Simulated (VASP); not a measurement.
# AlRu5 (I4/mmm) in VASP: single point with PBE

Aim: the single point of AlRu5 with PBE.

Everything below comes from runs of VASP 6.6.1. Logs are shortened: lines on timing, memory, paths and dates and some standing lists are left out, and cuts for length are marked.

## (1) The cell of the first run

The structure is tetragonal, space group I4/mmm (No. 139). The conventional cell has a = 5.887 Å, b = 5.887 Å, c = 5.661 Å, α = 90.00°, β = 90.00°, γ = 90.00°. Within 3.3 Å of Al (site symmetry 4/mmm) lie 10 Ru at 2.52 to 2.83 Å. Within 3.3 Å of Ru (site symmetry 2/m) lie 2 Al at 2.52 Å and 8 Ru at 2.52 to 2.94 Å. Ru (site symmetry 4/mmm) has 8 Ru at 2.52 Å and 2 Al at 2.83 Å within 3.3 Å.

The cell was generated, and may not be a known phase.

## (2) Single point, PBE

Contents of INCAR:

```
SYSTEM = AlRu5
ALGO = Normal ; EDIFF = 1E-6
ENCUT = 500 ; GGA = PE
GGA_COMPAT = .False. ; ISIF = 2
ISMEAR = 0 ; LASPH = .True.
LCHARG = .True. ; LELF = .True.
LREAL = .False. ; LVHAR = .True.
LWAVE = .False. ; NBANDS = 46
NELM = 120 ; PREC = Accurate
SIGMA = 0.2
```

Contents of KPOINTS:

```
k-points
0
Gamma
  5 5 5
  0 0 0
```

Contents of POSCAR:

```
AlRu5
1.0
   -2.9432732600      2.9432732600      2.8305279850
    2.9432732600     -2.9432732600      2.8305279850
    2.9432732600      2.9432732600     -2.8305279850
Al Ru
1 5
Direct
    0.0000000000      0.0000000000      0.0000000000
    0.5000000000      0.5000000000      0.5000000000
    0.0000000000      0.0000000000      0.5000000000
    0.5000000000      0.0000000000      0.0000000000
    0.0000000000      0.5000000000      0.0000000000
    0.5000000000      0.5000000000      0.0000000000
```

Potentials or basis: VASP PAW PBE potentials, release 64 (Al, Ru_pv).

Run with:

```console
$ cat potpaw_PBE.64/Al/POTCAR potpaw_PBE.64/Ru_pv/POTCAR > POTCAR
$ mpirun -np 1 vasp_std > vasp.out
```

OUTCAR:

```text
SYSTEM = AlRu5
   EDIFF = 1E-6
   ENCUT = 500
   GGA = PE
   ISIF = 2
   ISMEAR = 0
   LASPH = .True.
   LREAL = .False.
   NELM = 120
   PREC = Accurate

 ion  position               nearest neighbor table
   1  0.000  0.000  0.000-   2 2.52   3 2.52   4 2.52   5 2.52   3 2.52   5 2.52   4 2.52   2 2.52
                             6 2.83   6 2.83
   2  0.500  0.500  0.500-   1 2.52   6 2.52   6 2.52   1 2.52   3 2.83   3 2.83   4 2.94   5 2.94
                             4 2.94   5 2.94
   3  0.000  0.000  0.500-   1 2.52   6 2.52   1 2.52   6 2.52   2 2.83   2 2.83   5 2.94   4 2.94
                             4 2.94   5 2.94
   4  0.500  0.000  0.000-   1 2.52   6 2.52   6 2.52   1 2.52   5 2.83   5 2.83   2 2.94   3 2.94
                             3 2.94   2 2.94
   5  0.000  0.500  0.000-   1 2.52   6 2.52   1 2.52   6 2.52   4 2.83   4 2.83   3 2.94   3 2.94
                             2 2.94   2 2.94
   6  0.500  0.500  0.000-   2 2.52   3 2.52   4 2.52   5 2.52   2 2.52   4 2.52   5 2.52   3 2.52
                             1 2.83   1 2.83

  LATTYP: Found a body centered tetragonal cell.
 ALAT       =     5.8865465200
 C/A-ratio  =     0.9616939152

  Lattice vectors:

 A1 = (  -2.9432732600,   2.9432732600,   2.8305279850)
 A2 = (   2.9432732600,  -2.9432732600,   2.8305279850)
 A3 = (   2.9432732600,   2.9432732600,  -2.8305279850)

Analysis of symmetry for initial positions (statically):
=====================================================================
 Subroutine PRICEL returns:
 Original cell was already a primitive cell.

 Routine SETGRP: Setting up the symmetry group for a
 body centered tetragonal supercell.

 Subroutine GETGRP returns: Found 16 space group operations
 (whereof 16 operations were pure point group operations)
 out of a pool of 16 trial point group operations.

The static configuration has the point symmetry D_4h.

Analysis of symmetry for dynamics (positions and initial velocities):
=====================================================================
 Subroutine PRICEL returns:
 Original cell was already a primitive cell.

 Routine SETGRP: Setting up the symmetry group for a
 body centered tetragonal supercell.

 Subroutine GETGRP returns: Found 16 space group operations
 (whereof 16 operations were pure point group operations)
 out of a pool of 16 trial point group operations.

The dynamic configuration has the point symmetry D_4h.

 Subroutine INISYM returns: Found 16 space group operations
 (whereof 16 operations are pure point group operations),
 and found     1 'primitive' translations

----------------------------------------------------------------------------------------

                                     Primitive cell

  volume of cell :      98.0818

  direct lattice vectors                    reciprocal lattice vectors
    -2.943273260  2.943273260  2.830527985     0.000000000  0.169878892  0.176645489
     2.943273260 -2.943273260  2.830527985     0.169878892  0.000000000  0.176645489
     2.943273260  2.943273260 -2.830527985     0.169878892  0.169878892  0.000000000

  length of vectors
     5.033647151  5.033647151  5.033647151     0.245076451  0.245076451  0.240245033

  position of ions in fractional coordinates (direct lattice)
     0.000000000  0.000000000  0.000000000
     0.500000000  0.500000000  0.500000000
     0.000000000  0.000000000  0.500000000
     0.500000000  1.000000000  0.000000000
     1.000000000  0.500000000  0.000000000
     0.500000000  0.500000000  0.000000000

  ion indices of the primitive-cell ions
   primitive index   ion index
                 1           1
                 2           2
                 3           3
                 4           4
                 5           5
                 6           6

----------------------------------------------------------------------------------------

 KPOINTS: k-points

Automatic generation of k-mesh.
 Grid dimensions read from file:
 generate k-points for:    5    5    5

 Generating k-lattice:

  Cartesian coordinates                     Fractional coordinates (reciprocal lattice)
     0.000000000  0.033975778  0.035329098     0.200000000 -0.000000000  0.000000000
     0.033975778  0.000000000  0.035329098    -0.000000000  0.200000000  0.000000000
     0.033975778  0.033975778  0.000000000     0.000000000  0.000000000  0.200000000

  Length of vectors
     0.049015290  0.049015290  0.048049007

  Shift w.r.t. Gamma in fractional coordinates (k-lattice)
     0.000000000  0.000000000  0.000000000

 Subroutine IBZKPT returns following result:
 ===========================================

 Found     18 irreducible k-points:

 Following reciprocal coordinates:
            Coordinates               Weight
  0.000000  0.000000  0.000000      1.000000
  0.200000  0.000000 -0.000000      8.000000
  0.400000 -0.000000  0.000000      8.000000
  0.200000  0.200000  0.000000      8.000000
  0.400000  0.200000 -0.000000     16.000000
 -0.400000  0.200000 -0.000000     16.000000
[... 10 lines left out ...]
 -0.400000  0.400000  0.400000      4.000000
 -0.400000 -0.400000  0.400000      2.000000
   k-points           NKPTS =     18   k-points in BZ     NKDIM =     18   number of bands    NBANDS=     46
   number of dos      NEDOS =    301   number of ions     NIONS =      6
   total plane-waves  NPLWV =  64000
   dimension x,y,z NGX =    40 NGY =   40 NGZ =   40
   dimension x,y,z NGXF=    80 NGYF=   80 NGZF=   80
   ions per type =               1   5
   NGX,Y,Z   is equivalent  to a cutoff of  13.21, 13.21, 13.21 a.u.
   NGXF,Y,Z  is equivalent  to a cutoff of  26.42, 26.42, 26.42 a.u.
 SYSTEM =  AlRu5
   PREC   = accura    normal or accurate (medium, high low for compatibility)
   ISTART =      0    job   : 0-new  1-cont  2-samecut
   ICHARG =      2    charge: 1-file 2-atom 10-const
   ISPIN  =      1    spin polarized calculation?
   LNONCOLLINEAR =      F non collinear calculations
   LSORBIT =      F    spin-orbit coupling
   LASPH  =      T    aspherical Exc in radial PAW
   ENCUT  =  500.0 eV  36.75 Ry    6.06 a.u.   9.18  9.18  9.18*2*pi/ulx,y,z
   NELM   =    120;   NELMIN=  2; NELMDL= -5     # of ELM steps
   EDIFF  = 0.1E-05   stopping-criterion for ELM
   LREAL  =      F    real-space projection
   EDIFFG = 0.1E-04   stopping-criterion for IOM
   NSW    =      0    number of steps for IOM
   IBRION =     -1    ionic relax: 0-MD 1-quasi-New 2-CG
   NFREE  =      0    steps in history (QN), initial steepest desc. (CG)
   ISIF   =      2    stress and relaxation
   ISYM   =      2    0-nonsym 1-usesym 2-fastsym
   POTIM  = 0.5000    time-step for ionic-motion
   TEBEG  =    0.0;   TEEND  =   0.0 temperature during run
   PSTRESS=    0.0 pullay stress
   NELECT =      73.0000    total number of electrons
   NUPDOWN=      -1.0000    fix difference up-down
   EMIN   =  10.00;   EMAX   =-10.00  energy-range for DOS
   EFERMI =   0.00;   METHOD = LEGACY
   ISMEAR =     0;   SIGMA  =   0.20  broadening in eV -4-tet -1-fermi 0-gaus
   EFERMI_NEDOS =   21; number of points for ismear=-14 and -15
   IALGO  =     38    algorithm
   IMIX   =      4    mixing-type and parameters
     AMIX     =   0.40;   BMIX     =  1.00
     AMIX_MAG =   1.60;   BMIX_MAG =  1.00
  volume/ion in A,a.u.               =      16.35       110.31
  Fermi-wavevector in a.u.,A,eV,Ry     =   1.483609  2.803615 29.947741  2.201097
  Thomas-Fermi vector in A             =   2.597250
   LORBIT       =      0    0 simple, 1 ext, 2 COOP (PROOUT), +10 PAW based schemes
   GGA     = PE    functional components
   LHFCALC =     F    Hartree Fock is set to
   AEXX    =    0.0000 exact exchange contribution
   IVDW    =     0    specifies the selected vdW correction
   LEPSILON=     F    determine dielectric tensor
   LRPA    =     F    only Hartree local field effects (RPA)
 non-spin polarized calculation
 Gauss-broadening in eV      SIGMA  =   0.20
  energy-cutoff  :      500.00
  volume of cell :       98.08
 maximum number of plane-waves:      2504
 NGX is ok and might be reduce to    40

 number of electron      73.0000000 magnetization

 Free energy of the ion-electron system (eV)
  ---------------------------------------------------
  ext. energy  EPLUGINS =         0.00000000
  ---------------------------------------------------
  free energy    TOTEN  =       -45.20197628 eV

  energy without entropy =      -45.00316613  energy(sigma->0) =      -45.10257121

 E-fermi :   9.1206     XC(G=0): -12.2917

 val. band max:        9.0990766128   @ k =  -0.2000   0.2000   0.2000
 cond. band min:       9.1290213272   @ k =  -0.2000   0.4000   0.2000
 fundamental gap:      0.0299447144
 Fermi energy:         9.1205722210

 k-point     1 :       0.0000    0.0000    0.0000
  band No.  band energies     occupation
      1     -34.6205      2.00000
      2     -34.6205      2.00000
      3     -34.5976      2.00000
      4     -33.3079      2.00000
      5     -33.3079      2.00000
      6     -33.2794      2.00000
[... 38 lines left out ...]
     45      12.1397      0.00000
     46      12.1397      0.00000

 k-point     2 :       0.2000    0.0000   -0.0000
  band No.  band energies     occupation
      1     -34.6076      2.00000
      2     -34.5760      2.00000
      3     -34.5279      2.00000
      4     -33.3091      2.00000
      5     -33.2940      2.00000
      6     -33.2779      2.00000
[... 38 lines left out ...]
     45      12.3423      0.00000
     46      12.5610      0.00000

 k-point     3 :       0.4000   -0.0000    0.0000
  band No.  band energies     occupation
      1     -34.6023      2.00000
      2     -34.4958      2.00000
      3     -34.3678      2.00000
      4     -33.4542      2.00000
      5     -33.3820      2.00000
      6     -33.2370      2.00000
[... 724 lines left out ...]
     45      12.7579      0.00000
     46      12.9463      0.00000

 k-point    18 :      -0.4000   -0.4000    0.4000
  band No.  band energies     occupation
      1     -34.3644      2.00000
      2     -34.3644      2.00000
      3     -34.3622      2.00000
      4     -33.5404      2.00000
      5     -33.4408      2.00000
      6     -33.3878      2.00000
[... 38 lines left out ...]
     45      12.1453      0.00000
     46      13.3698      0.00000

------------------------ aborting loop because EDIFF is reached ----------------------------------------

  FORCE on cell =-STRESS in cart. coord.  units (eV):
  Direction    XX          YY          ZZ          XY          YZ          ZX
  --------------------------------------------------------------------------------------
  -------------------------------------------------------------------------------------
  Total        0.2460738      0.2460738      0.2933337      0.0000000      0.0000000      0.0000000
  in kB        4.0196422      4.0196422      4.7916365      0.0000000      0.0000000      0.0000000
  external PRESSURE =       4.2769737 kB  Pullay stress =       0.0000000 kB

 VOLUME and BASIS-vectors are now :
 -----------------------------------------------------------------------------
  energy-cutoff  :      500.00
  volume of cell :       98.08
      direct lattice vectors                 reciprocal lattice vectors
    -2.943273260  2.943273260  2.830527985     0.000000000  0.169878892  0.176645489
     2.943273260 -2.943273260  2.830527985     0.169878892  0.000000000  0.176645489
     2.943273260  2.943273260 -2.830527985     0.169878892  0.169878892  0.000000000

 POSITION                                       TOTAL-FORCE (eV/Angst)
 -----------------------------------------------------------------------------------
      0.00000      0.00000      0.00000         0.000000     -0.000000      0.000000
      1.47164      1.47164      1.41526         0.000000     -0.000000     -0.000000
      1.47164      1.47164     -1.41526         0.000000      0.000000      0.000000
     -1.47164      1.47164      1.41526        -0.000000      0.000000      0.000000
      1.47164     -1.47164      1.41526        -0.000000     -0.000000     -0.000000
      0.00000      0.00000      2.83053         0.000000     -0.000000     -0.000000
 -----------------------------------------------------------------------------------
    total drift:                                0.000000     -0.000000      0.000000

  FREE ENERGIE OF THE ION-ELECTRON SYSTEM (eV)
  ---------------------------------------------------
  free  energy   TOTEN  =       -45.2019762823 eV

  energy  without entropy=      -45.0031661280  energy(sigma->0) =      -45.10257121
```

Run time: 1.7 min. Hardware: 1 thread of Intel Xeon (Emerald Rapids), shared host; peak memory 0.26 GiB.

Results:

```yaml
Free_energy: -45.2020 eV
Pressure: 0.4 GPa
Band_gap_on_the_k_mesh: zero (an odd number of electrons rules out a gap without spin polarisation)
```

The gap in the log of VASP goes by the Fermi energy; the results here count the filled bands.